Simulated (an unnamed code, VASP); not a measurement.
# Two plane-wave programs on Sc3B2P

Contents of INCAR:

```
PREC = Accurate
ENCUT = 600
EDIFF = 1E-6
ISMEAR = 0
SIGMA = 0.1
LREAL = F
LASPH = T
NELM = 100
ALGO = Normal
ISIF = 3
LWAVE = F
LCHARG = F
GGA = PE
IBRION = 2
NSW = 90
EDIFFG = -0.04
```

The input KPOINTS:

```
regular mesh
0
Gamma
  4 4 4
```

Contents of POSCAR:

```
Sc3B2P
1.0
    4.1608263100      0.0000000000      0.0000000000
    0.0000000000      4.1608263100      0.0000000000
    0.0000000000      0.0000000000      6.0650218500
Sc B P
3 2 1
Direct
    0.5000000000      0.5000000000      0.0000000000
    0.0000000000      0.5000000000      0.0000000000
    0.5000000000      0.0000000000      0.0000000000
    0.5000000000      0.5000000000      0.3168124300
    0.5000000000      0.5000000000      0.6831875700
    0.0000000000      0.0000000000      0.0000000000
```

Input for the unnamed code:

```yaml
crystal:
  lattice:
    - [4.16082631, 0.0, 0.0]
    - [0.0, 4.16082631, 0.0]
    - [0.0, 0.0, 6.06502185]
  atoms:
    - { symbol: Sc, position: [0.5, 0.5, 0.0] }
    - { symbol: Sc, position: [0.0, 0.5, 0.0] }
    - { symbol: Sc, position: [0.5, 0.0, 0.0] }
    - { symbol: B, position: [0.5, 0.5, 0.31681243] }
    - { symbol: B, position: [0.5, 0.5, 0.68318757] }
    - { symbol: P, position: [0.0, 0.0, 0.0] }
basis:
  ecutwfc: 420
kpoints:
  mp_grid: { grid: [4, 4, 4] }
hamiltonian:
  xc: pbe
scf:
  occupations: { method: gaussian, width: 0.1 }
  lower_state_search: "off"
output:
  forces: true
  stress: true
  eigenvalues: true
relax:
  adjacent_minimum: "off"
  f_tol: 0.04
  max_steps: 70
  cell: { stress_tol: 0.4 }
```

Alike in both runs: task relaxation of cell and atoms; functional PBE; k mesh 4 × 4 × 4; occupations gaussian, width 0.1 eV; no spin polarisation.

|  | VASP | unnamed code |
| --- | --- | --- |
| version | VASP 6.6.1 | unnamed code |
| potentials or method | VASP PAW PBE potentials, release 64 (Sc_sv, B, P), cutoff 600 eV | scalar-relativistic, plane waves, PAW |
| valence electrons in the cell | 44 | 44 |

```csv
,VASP,unnamed code,unnamed code less VASP
"gap on the k mesh at the Fermi level, each at its own relaxed structure (eV)",none,none,-
relaxed volume (Å³/atom),27.84,27.62,-0.224
relaxed cell length with the largest relative difference (Å),5.262,5.243,-0.0185
```

A gap of «none» marks a metal or a gap that the smearing closes.

The k mesh is coarse, so the values compare programs but aren't converged. Noted on VASP's run: the volume moved by over 15 %.

Run times:

|  | unnamed code | VASP |
| --- | --- | --- |
| wall time | 115 s | not given |
| run on | 1 thread | 1 core |
| processor | Intel Xeon at 2.5 GHz (Skylake/Cascade Lake) | Intel Xeon Platinum 8375C (Ice Lake) |
| launch command | `dft run input.yaml --threads 1 --pin off --max-ram 2560MiB --backend cpu --events-out ev --progress --plain --runs-dir out` | `mpirun -np 1 vasp_std > vasp.out` |

Each time is that of a single run on a host shared with other jobs, which can slow it. The unnamed code's time covers its whole relaxation, of 10 steps. The unnamed code was a development build. These times show the scale of the cost.
